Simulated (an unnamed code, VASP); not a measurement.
**Pb in VASP and in the unnamed code**

File INCAR:

```
SYSTEM = Pb
PREC = Accurate ; ENCUT = 520
EDIFF = 1E-6 ; ISMEAR = -1
SIGMA = 0.1 ; LREAL = .False.
LASPH = .True. ; NELM = 100
ALGO = Normal ; ISIF = 2
LWAVE = .False. ; LCHARG = .False.
GGA = PS ; NBANDS = 21
```

The input KPOINTS:

```
Automatic mesh
0
Gamma
  12 12 6
  0 0 0
```

POSCAR

```
Pb
1.0
    3.3809374741      0.0000000000      0.0000000000
   -1.6904687371      2.9279777412      0.0000000000
    0.0000000000      0.0000000000      5.5451063225
Pb
2
Direct
    0.3333333333      0.6666666667      0.2500000000
    0.6666666667      0.3333333333      0.7500000000
```

Input for the unnamed code:

```yaml
crystal:
  lattice:
    - [3.3809374741, 0.0, 0.0]
    - [-1.6904687371, 2.9279777412, 0.0]
    - [0.0, 0.0, 5.5451063225]
  atoms:
    - { symbol: Pb, position: [0.3333333333, 0.6666666667, 0.25] }
    - { symbol: Pb, position: [0.6666666667, 0.3333333333, 0.75] }
hamiltonian:
  xc: pbesol
  pseudopotentials:
    kind: paw
    paw:
      Pb: "pseudopotentials/Pb.paw"
basis:
  ecutwfc: 420
  fft_grid_basis: typed
kpoints:
  mp_grid: { grid: [12, 12, 6], shift: [0, 0, 0] }
magnetization:
  spin_polarized: false
scf:
  occupations: { method: fermi_dirac, width: 0.1 }
  lower_state_search: "off"
output:
  stress: true
  write_density: true
  write_potential: true
  elf: true
  volumetric_format: npy
```

Alike in both runs: task single point; functional PBEsol; k mesh 12 × 12 × 6; occupations fermi-dirac, width 0.1 eV; no spin polarisation.

|  | VASP | unnamed code |
| --- | --- | --- |
| version | VASP 6.6.1 | unnamed code |
| potentials or method | VASP PAW PBE potentials, release 64 (Pb_d) | plane waves (420 eV) with PAW, scalar-relativistic |
| plane-wave cutoff (eV) | 520 | 420 |
| valence electrons in the cell | 28 | 28 |

VASP gave:

- pressure (GPa): 4.8
- traceless stress, the component that is largest in VASP (GPa): 0.08

**Question.** Which values does the unnamed code return?

**Answer.** Pressure (GPa): 4.8; traceless stress, the component that is largest in VASP (GPa): 0.07.

VASP's potentials were made for PBE, not for PBEsol, and the unnamed code warns of the same on its side. With one functional, cell and mesh, what is left measures potentials, basis and numerics.

Neither program's run includes spin-orbit coupling.
